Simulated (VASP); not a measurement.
# SrTiO3 (Pm-3m) in VASP: single point with PBEsol

Aim: the single point of SrTiO3 with PBEsol.

Program: VASP 6.6.1. These are calculated values, not measurements. Logs are shortened: lines on timing, memory, paths and dates and some standing lists are left out, and cuts for length are marked.

## Step 1: The cell of the first run

It takes space group Pm-3m (No. 221, cubic). Conventional cell: a = 3.891 Å, b = 3.891 Å, c = 3.891 Å, α = 90.00°, β = 90.00°, γ = 90.00°. Sr (site symmetry m-3m) has 12 O at 2.75 Å and 8 Ti at 3.37 Å within 3.6 Å. Ti (site symmetry m-3m) has 6 O at 1.95 Å within 2.6 Å. Within 2.6 Å of O (site symmetry 4/mmm) lie 2 Ti at 1.95 Å.

## Step 2: Single point, PBEsol

File INCAR:

```
SYSTEM = SrTiO3
PREC = Accurate
ENCUT = 600
EDIFF = 1E-6
ISMEAR = 0
SIGMA = 0.02
LREAL = .FALSE.
LASPH = .TRUE.
NELM = 120
ALGO = Normal
ISIF = 2
LWAVE = .FALSE.
LCHARG = .FALSE.
GGA = PS
NBANDS = 28
GGA_COMPAT = .FALSE.
```

File KPOINTS:

```
regular mesh
0
G
  8 8 8
  0 0 0
```

File POSCAR:

```
SrTiO3
1.0
    3.8914158706      0.0000000000      0.0000000000
    0.0000000000      3.8914158706      0.0000000000
    0.0000000000      0.0000000000      3.8914158706
Sr Ti O
1 1 3
Direct
    0.0000000000      0.0000000000      0.0000000000
    0.5000000000      0.5000000000      0.5000000000
    0.5000000000      0.5000000000      0.0000000000
    0.0000000000      0.5000000000      0.5000000000
    0.5000000000      0.0000000000      0.5000000000
```

Potentials or basis: VASP PAW PBE potentials, release 64 (Sr_sv, Ti_sv, O).

Run with:

```sh
$ cat potpaw_PBE.64/Sr_sv/POTCAR potpaw_PBE.64/Ti_sv/POTCAR potpaw_PBE.64/O/POTCAR > POTCAR
$ mpirun -np 1 vasp_std > vasp.out
```

OUTCAR:

```text
SYSTEM = SrTiO3
   PREC = Accurate
   ENCUT = 600
   EDIFF = 1E-6
   ISMEAR = 0
   LREAL = .FALSE.
   LASPH = .TRUE.
   NELM = 120
   ISIF = 2
   GGA = PS

 ion  position               nearest neighbor table
   1  0.000  0.000  0.000-   3 2.75   4 2.75   5 2.75   4 2.75   5 2.75   3 2.75   4 2.75   4 2.75
                             3 2.75   5 2.75   5 2.75   3 2.75   2 3.37   2 3.37   2 3.37   2 3.37
   2  0.500  0.500  0.500-   3 1.95   4 1.95   5 1.95   3 1.95   5 1.95   4 1.95   1 3.37   1 3.37
                             1 3.37   1 3.37   1 3.37   1 3.37   1 3.37   1 3.37
   3  0.500  0.500  0.000-   2 1.95   2 1.95   1 2.75   1 2.75   1 2.75   1 2.75
   4  0.000  0.500  0.500-   2 1.95   2 1.95   1 2.75   1 2.75   1 2.75   1 2.75
   5  0.500  0.000  0.500-   2 1.95   2 1.95   1 2.75   1 2.75   1 2.75   1 2.75

  LATTYP: Found a simple cubic cell.
 ALAT       =     3.8914158706

  Lattice vectors:

 A1 = (   3.8914158706,   0.0000000000,   0.0000000000)
 A2 = (   0.0000000000,   3.8914158706,   0.0000000000)
 A3 = (   0.0000000000,   0.0000000000,   3.8914158706)

Analysis of symmetry for initial positions (statically):
=====================================================================
 Subroutine PRICEL returns:
 Original cell was already a primitive cell.

 Routine SETGRP: Setting up the symmetry group for a
 simple cubic supercell.

 Subroutine GETGRP returns: Found 48 space group operations
 (whereof 48 operations were pure point group operations)
 out of a pool of 48 trial point group operations.

The static configuration has the point symmetry O_h .

Analysis of symmetry for dynamics (positions and initial velocities):
=====================================================================
 Subroutine PRICEL returns:
 Original cell was already a primitive cell.

 Routine SETGRP: Setting up the symmetry group for a
 simple cubic supercell.

 Subroutine GETGRP returns: Found 48 space group operations
 (whereof 48 operations were pure point group operations)
 out of a pool of 48 trial point group operations.

The dynamic configuration has the point symmetry O_h .

 Subroutine INISYM returns: Found 48 space group operations
 (whereof 48 operations are pure point group operations),
 and found     1 'primitive' translations

----------------------------------------------------------------------------------------

[... 99 lines left out ...]
   LREAL  =      F    real-space projection
   EDIFFG = 0.1E-04   stopping-criterion for IOM
   NSW    =      0    number of steps for IOM
   IBRION =     -1    ionic relax: 0-MD 1-quasi-New 2-CG
   NFREE  =      0    steps in history (QN), initial steepest desc. (CG)
   ISIF   =      2    stress and relaxation
   ISYM   =      2    0-nonsym 1-usesym 2-fastsym
   POTIM  = 0.5000    time-step for ionic-motion
   TEBEG  =    0.0;   TEEND  =   0.0 temperature during run
   PSTRESS=    0.0 pullay stress
   NELECT =      40.0000    total number of electrons
   NUPDOWN=      -1.0000    fix difference up-down
   EMIN   =  10.00;   EMAX   =-10.00  energy-range for DOS
   EFERMI =   0.00;   METHOD = LEGACY
   ISMEAR =     0;   SIGMA  =   0.02  broadening in eV -4-tet -1-fermi 0-gaus
   EFERMI_NEDOS =   21; number of points for ismear=-14 and -15
   IALGO  =     38    algorithm
   IMIX   =      4    mixing-type and parameters
     AMIX     =   0.40;   BMIX     =  1.00
     AMIX_MAG =   1.60;   BMIX_MAG =  1.00
  volume/ion in A,a.u.               =      11.79        79.53
  Fermi-wavevector in a.u.,A,eV,Ry     =   1.438756  2.718855 28.164320  2.070019
  Thomas-Fermi vector in A             =   2.557688
   LORBIT       =      0    0 simple, 1 ext, 2 COOP (PROOUT), +10 PAW based schemes
   GGA     = PS    functional components
   LHFCALC =     F    Hartree Fock is set to
   AEXX    =    0.0000 exact exchange contribution
   IVDW    =     0    specifies the selected vdW correction
   LEPSILON=     F    determine dielectric tensor
   LRPA    =     F    only Hartree local field effects (RPA)
 non-spin polarized calculation
 Gauss-broadening in eV      SIGMA  =   0.02
  energy-cutoff  :      600.00
  volume of cell :       58.93
 maximum number of plane-waves:      1996
 NGX is ok and might be reduce to    32
   NGX = 15   NGY = 15   NGZ = 15

 number of electron      39.9999983 magnetization

 Free energy of the ion-electron system (eV)
  ---------------------------------------------------
  ext. energy  EPLUGINS =         0.00000000
  ---------------------------------------------------
  free energy    TOTEN  =       -42.02157649 eV

  energy without entropy =      -42.02157649  energy(sigma->0) =      -42.02157649

 E-fermi :   4.2880     XC(G=0): -11.5953

 val. band max:        4.1102471870   @ k =   0.5000   0.5000   0.5000
 cond. band min:       5.9305250629   @ k =   0.0000   0.0000   0.0000
 fundamental gap:      1.8202778759
 Fermi energy:         4.2880067211

 k-point     1 :       0.0000    0.0000    0.0000
  band No.  band energies     occupation
      1     -52.0466      2.00000
      2     -28.5027      2.00000
      3     -28.4161      2.00000
      4     -28.4161      2.00000
      5     -28.4161      2.00000
      6     -13.2878      2.00000
[... 733 lines left out ...]
     27      12.3616      0.00000
     28      12.8723      0.00000

 [... further k-points ...]

------------------------ aborting loop because EDIFF is reached ----------------------------------------

  FORCE on cell =-STRESS in cart. coord.  units (eV):
  Direction    XX          YY          ZZ          XY          YZ          ZX
  --------------------------------------------------------------------------------------
  -------------------------------------------------------------------------------------
  Total        0.1694140      0.1694140      0.1694140     -0.0000000     -0.0000000      0.0000000
  in kB        4.6061388      4.6061388      4.6061388     -0.0000000     -0.0000000      0.0000000
  external PRESSURE =       4.6061388 kB  Pullay stress =       0.0000000 kB

 VOLUME and BASIS-vectors are now :
 -----------------------------------------------------------------------------
  energy-cutoff  :      600.00
  volume of cell :       58.93
      direct lattice vectors                 reciprocal lattice vectors
     3.891415871  0.000000000  0.000000000     0.256975875  0.000000000  0.000000000
     0.000000000  3.891415871  0.000000000     0.000000000  0.256975875  0.000000000
     0.000000000  0.000000000  3.891415871     0.000000000  0.000000000  0.256975875

 POSITION                                       TOTAL-FORCE (eV/Angst)
 -----------------------------------------------------------------------------------
      0.00000      0.00000      0.00000         0.000000      0.000000      0.000000
      1.94571      1.94571      1.94571         0.000000      0.000000      0.000000
      1.94571      1.94571      0.00000         0.000000      0.000000      0.000000
      0.00000      1.94571      1.94571         0.000000      0.000000      0.000000
      1.94571      0.00000      1.94571         0.000000      0.000000      0.000000
 -----------------------------------------------------------------------------------
    total drift:                                0.000000     -0.000000     -0.000000

  FREE ENERGIE OF THE ION-ELECTRON SYSTEM (eV)
  ---------------------------------------------------
  free  energy   TOTEN  =       -42.0215764867 eV

  energy  without entropy=      -42.0215764867  energy(sigma->0) =      -42.02157649
```

OSZICAR:

```text
N       E                     dE             d eps       ncg     rms          rms(c)
DAV:   1     0.459543488621E+03    0.45954E+03   -0.23297E+04  1960   0.177E+03
DAV:   2    -0.193105581721E+01   -0.46147E+03   -0.44214E+03  2212   0.468E+02
DAV:   3    -0.493226631686E+02   -0.47392E+02   -0.47011E+02  2740   0.142E+02
DAV:   4    -0.515538728655E+02   -0.22312E+01   -0.22264E+01  2920   0.266E+01
DAV:   5    -0.516134163855E+02   -0.59544E-01   -0.59529E-01  2636   0.377E+00    0.272E+01
DAV:   6    -0.421056428275E+02    0.95078E+01   -0.49097E+01  2800   0.637E+01    0.154E+01
DAV:   7    -0.421099559946E+02   -0.43132E-02   -0.68981E+00  2556   0.197E+01    0.114E+01
DAV:   8    -0.421381687911E+02   -0.28213E-01   -0.16403E+00  2320   0.137E+01    0.325E+00
DAV:   9    -0.420317283040E+02    0.10644E+00   -0.40899E-01  2388   0.658E+00    0.118E+00
DAV:  10    -0.420290056301E+02    0.27227E-02   -0.10508E-01  2384   0.212E+00    0.823E-01
DAV:  11    -0.420216189831E+02    0.73866E-02   -0.28842E-02  2992   0.169E+00    0.165E-01
DAV:  12    -0.420216031830E+02    0.15800E-04   -0.19323E-03  2340   0.493E-01    0.121E-01
DAV:  13    -0.420215884075E+02    0.14775E-04   -0.76520E-04  2968   0.201E-01    0.616E-02
DAV:  14    -0.420215840156E+02    0.43919E-05   -0.53997E-05  2388   0.569E-02    0.313E-02
DAV:  15    -0.420215774938E+02    0.65219E-05   -0.16036E-05  2908   0.360E-02    0.180E-02
DAV:  16    -0.420215764643E+02    0.10294E-05   -0.13799E-05  2224   0.283E-02    0.233E-03
DAV:  17    -0.420215764867E+02   -0.22339E-07   -0.97448E-07  1284   0.997E-03
   1 F= -.42021576E+02 E0= -.42021576E+02  d E =-.325630E-38
```

stdout:

```text
POSCAR found type information on POSCAR SrTiO
 POSCAR found :  3 types and       5 ions
 scaLAPACK will be used
 -----------------------------------------------------------------------------
|                                                                             |
|                                                                             |
|     You enforced a specific xc type in the INCAR file but a different       |
|     I HOPE YOU KNOW WHAT YOU ARE DOING!                                     |
|                                                                             |
 -----------------------------------------------------------------------------

 LDA part: xc-table for (Slater+PW92), standard interpolation
 POSCAR, INCAR and KPOINTS ok, starting setup
 FFT: planning ... GRIDC
 FFT: planning ... GRID_SOFT
 FFT: planning ... GRID
 WAVECAR not read
 entering main loop
```

Wall time 66 s (1 thread of Intel Xeon 8481C, shared host); peak memory 0.22 GiB.

Results:

- Free energy: -42.0216 eV
- Pressure: 0.5 GPa
- Band gap on the k mesh: 1.82 eV (least direct gap 2.17 eV)

Levels at points of the mesh, in eV from the valence-band top:
| k point | band 16 | band 17 | band 18 | band 19 | band 20 | band 21 | band 22 | band 23 | band 24 | band 25 |
| --- | --- | --- | --- | --- | --- | --- | --- | --- | --- | --- |
| (0.00, 0.00, 0.00) | -1.20 | -1.20 | -0.35 | -0.35 | -0.35 | 1.82 | 1.82 | 1.82 | 4.41 | 4.41 |
| (0.50, 0.00, 0.00) | -2.42 | -2.42 | -2.07 | -0.74 | -0.74 | 2.00 | 3.83 | 3.83 | 4.43 | 6.65 |
| (0.50, 0.50, 0.00) | -2.95 | -1.74 | -1.60 | -1.60 | -0.10 | 3.84 | 3.84 | 4.29 | 5.41 | 7.90 |
| (0.50, 0.50, 0.50) | -3.81 | -3.81 | 0.00 | 0.00 | 0.00 | 4.53 | 4.53 | 4.53 | 6.90 | 6.90 |

Caveat: the PAW data sets were made with another functional, which shifts forces and pressure a little. A k mesh can miss the band edges.
